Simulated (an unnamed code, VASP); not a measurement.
Two plane-wave programs on BaCuC2O6

```
Ba Cu C O
1.0
     4.95185    0.00000    0.00000
    -2.47592    4.28843    0.00000
    -2.47592    1.42947    5.51741
Ba Cu C O
1 1 2 6
Direct
  0.00000 0.00000 0.00000
  0.50000 0.50000 0.50000
  0.24200 0.75800 0.72600
  0.75800 0.24200 0.27400
  0.44100 0.66900 0.72600
  0.33100 0.04600 0.72600
  0.95400 0.55900 0.72600
  0.66900 0.44100 0.27400
  0.04600 0.33100 0.27400
  0.55900 0.95400 0.27400
```

Alike in both runs: task single point; functional r2SCAN; k mesh 4 × 4 × 4; occupations methfessel-paxton of order 1, width 0.025 eV; no spin polarisation; Hubbard terms Cu d U = 6.21 eV.

|  | VASP | unnamed code |
| --- | --- | --- |
| version | VASP 6.6.1 | unnamed code |
| potentials or method | VASP PAW PBE potentials, release 64 (Ba_sv, Cu, C, O) | PAW plane waves |
| plane-wave cutoff (eV) | 520 | 500 |
| valence electrons in the cell | 65 | 73 |

```csv
,VASP,unnamed code,unnamed code less VASP
gap on the k mesh at the Fermi level (eV),none,none,-
pressure (GPa),9.8,9.3,-0.53
"traceless stress, the component that is largest in VASP (GPa)",-5.71,-4.01,+1.697
rms of the force components (eV/Å),0.876,0.661,-0.2144
```

VASP's potentials were made for PBE, not for r2SCAN. The programs project onto different local orbitals, so the same U acts differently, and such runs can settle in different states. Atom by atom the forces differ by 0.291 eV/Å (rms over components). A gap of «none» marks a metal or a gap that the smearing closes. VASP's potentials hold 65 valence electrons a cell and the unnamed code's 73, so a difference there can come from the potentials and not from the codes. The unnamed code's warnings: filled band counts differ across k points, structure snapped to symmetry.

The k mesh is coarse, so the values compare programs but aren't converged. Neither program's run includes spin-orbit coupling.

Cost of the runs:

- unnamed code: 28 s of wall time on 1 thread of an Intel Xeon 6975P-C (Granite Rapids), started by `dft run input.yaml --threads 1 --pin off --max-ram 2560MiB --backend cpu --events-out ev --progress --plain --runs-dir out`.

Each time is that of a single run on a host shared with other jobs, which can slow it. A run may also have computed things that aren't shown. The unnamed code was a development build. These times show the scale of the cost.
